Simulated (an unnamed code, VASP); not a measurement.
# CdSe in VASP and in the unnamed code

```
Cd Se
1.0
     0.00000    3.07027    3.07027
     3.07027    0.00000    3.07027
     3.07027    3.07027    0.00000
Cd Se
1 1
Direct
  0.00000 0.00000 0.00000
  0.25000 0.25000 0.25000
```

Alike in both runs: functional PBE; k mesh 6 × 6 × 6; occupations fermi-dirac, width 0.05 eV; non-collinear spin, spin-orbit coupling.

|  | VASP | unnamed code |
| --- | --- | --- |
| version | VASP 6.6.1 | unnamed code |
| potentials or method | VASP PAW PBE potentials, release 64 (Cd, Se), cutoff 520 eV | all-electron LAPW, relativistic spinors |
| task | single point | band structure |

```tsv
	VASP	unnamed code	unnamed code less VASP
pressure (GPa)	1.6	1.3	-0.29
```

The unnamed code ran all-electron here, and VASP with PAW potentials.

How long it took:

|  | VASP | unnamed code |
| --- | --- | --- |
| wall time | not given | 95 s |
| run on | 1 core | 1 thread |
| processor | Intel Xeon 6975P-C (Granite Rapids) | Arm Neoverse V2 |
| launch command | `mpirun -np 1 vasp_ncl > vasp.out` | `dft run input.yaml --threads 1 --pin off --max-ram 3072MiB --backend cpu --events-out ev --progress --plain --runs-dir out` |

Each run was timed once on a host shared with other jobs, which can slow it. A time includes anything else that the run computed. The unnamed code was a development build. These times show the scale of the cost.
